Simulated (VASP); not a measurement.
# ScPb26S27 (a cell with a defect): single point with PBE

ScPb26S27 (a cell with a defect):

```xyz
54
Lattice="0.0000 8.8972 8.8972 8.8972 0.0000 8.8972 8.8972 8.8972 0.0000" Properties=species:S:1:pos:R:3 pbc="T T T"
Sc    0.0000    0.0000    0.0000
Pb    2.9519    2.9519    0.0000
Pb    5.9454    5.9454    0.0000
Pb    2.9519    0.0000    2.9519
Pb    5.9268    2.9705    2.9705
Pb    8.8972    5.9454    2.9519
Pb    5.9454    0.0000    5.9454
Pb    8.8972    2.9519    5.9454
Pb   11.8677    5.9268    5.9268
Pb    0.0000    2.9519    2.9519
Pb    2.9705    5.9268    2.9705
Pb    5.9454    8.8972    2.9519
Pb    2.9705    2.9705    5.9268
Pb    5.9268    5.9268    5.9268
Pb    8.8972    8.8972    5.9114
Pb    5.9454    2.9519    8.8972
Pb    8.8972    5.9114    8.8972
Pb   11.8831    8.8972    8.8972
Pb    0.0000    5.9454    5.9454
Pb    2.9519    8.8972    5.9454
Pb    5.9268   11.8677    5.9268
Pb    2.9519    5.9454    8.8972
Pb    5.9114    8.8972    8.8972
Pb    8.8972   11.8831    8.8972
Pb    5.9268    5.9268   11.8677
Pb    8.8972    8.8972   11.8831
Pb   11.8677   11.8677   11.8677
S     2.9589    2.9589    2.9589
S     5.9384    5.9384    2.9589
S     8.8972    8.8972    2.6682
S     5.9384    2.9589    5.9384
S     8.8972    5.9449    5.9449
S    11.8496    8.8972    5.9449
S     8.8972    2.6682    8.8972
S    11.8496    5.9449    8.8972
S    15.1263    8.8972    8.8972
S     2.9589    5.9384    5.9384
S     5.9449    8.8972    5.9449
S     8.8972   11.8496    5.9449
S     5.9449    5.9449    8.8972
S     8.8972    8.8972    8.8972
S    11.8496   11.8496    8.8972
S     8.8972    5.9449   11.8496
S    11.8496    8.8972   11.8496
S    14.8356   11.8561   11.8561
S     2.6682    8.8972    8.8972
S     5.9449   11.8496    8.8972
S     8.8972   15.1263    8.8972
S     5.9449    8.8972   11.8496
S     8.8972   11.8496   11.8496
S    11.8561   14.8356   11.8561
S     8.8972    8.8972   15.1263
S    11.8561   11.8561   14.8356
S    14.8356   14.8356   14.8356
```

- Program: VASP 6.6.1
- Task: single point
- Functional: PBE
- Potentials or basis: VASP PAW PBE potentials, release 64 (Sc_sv, Pb_d, S)
- Cutoff: 520 eV
- k mesh: 2 × 2 × 2
- Occupations: fermi-dirac, width 0.01 eV
- Spin: no spin polarisation
- Dipole correction: no
- Charge: 1
- Further INCAR settings: LREAL = Auto; ALGO = Normal; EDIFF = 1e-06; NBANDS = 302; NELECT = 536.0

- Largest force: 0.010 eV/Å

Forces in eV/Å, atoms in the order of the input:
```
Sc   0.000  0.000  0.000
Pb   0.007  0.007  0.000
Pb  -0.007 -0.007  0.000
Pb   0.007  0.000  0.007
Pb   0.004 -0.004 -0.004
Pb   0.000 -0.007  0.007
Pb  -0.007  0.000 -0.007
Pb   0.000  0.007 -0.007
Pb  -0.004  0.004  0.004
Pb   0.000  0.007  0.007
Pb  -0.004  0.004 -0.004
Pb  -0.007  0.000  0.007
Pb  -0.004 -0.004  0.004
Pb   0.004  0.004  0.004
Pb   0.000  0.000  0.006
Pb  -0.007  0.007  0.000
Pb   0.000  0.006  0.000
Pb  -0.006  0.000  0.000
Pb   0.000 -0.007 -0.007
Pb   0.007  0.000 -0.007
Pb   0.004 -0.004  0.004
Pb   0.007 -0.007  0.000
Pb   0.006  0.000  0.000
Pb   0.000 -0.006  0.000
Pb   0.004  0.004 -0.004
Pb   0.000  0.000 -0.006
Pb  -0.004 -0.004 -0.004
S   -0.002 -0.002 -0.002
S    0.002  0.002 -0.002
S    0.000  0.000  0.008
S    0.002 -0.002  0.002
S    0.000  0.001  0.001
S   -0.001  0.000  0.001
S    0.000  0.008  0.000
S   -0.001  0.001  0.000
S   -0.008  0.000  0.000
S   -0.002  0.002  0.002
S    0.001  0.000  0.001
S    0.000 -0.001  0.001
S    0.001  0.001  0.000
S    0.000  0.000  0.000
S   -0.001 -0.001  0.000
S    0.000  0.001 -0.001
S   -0.001  0.000 -0.001
S    0.002 -0.002 -0.002
S    0.008  0.000  0.000
S    0.001 -0.001  0.000
S    0.000 -0.008  0.000
S    0.001  0.000 -0.001
S    0.000 -0.001 -0.001
S   -0.002  0.002 -0.002
S    0.000  0.000 -0.008
S   -0.002 -0.002  0.002
S    0.002  0.002  0.002
```

Levels at points of the mesh, in eV from the Fermi level:
| k point | band 266 | band 267 | band 268 | band 269 | band 270 | band 271 |
| --- | --- | --- | --- | --- | --- | --- |
| (0.00, 0.00, 0.00) | -0.71 | -0.71 | -0.71 | 0.69 | 1.32 | 1.32 |
| (0.50, 0.00, 0.00) | -0.76 | -0.76 | -0.28 | 0.32 | 1.03 | 1.03 |
| (0.50, 0.50, 0.00) | -0.96 | -0.83 | -0.83 | 0.97 | 1.54 | 1.54 |

Run time: 4.5 min on 1 × NVIDIA H100 80GB with 1 thread of Intel(R) Xeon(R) Platinum 8481C CPU @ 2.70GHz (Sapphire Rapids) (shared host), peak memory 2.5 GiB.

Caveat: the cell carries a net charge on a neutralising background, which shifts energy and pressure; the cell is charged against a uniform background, so pressure and absolute levels hang on convention; spin-orbit coupling is left out, which moves the levels of the heavy elements.
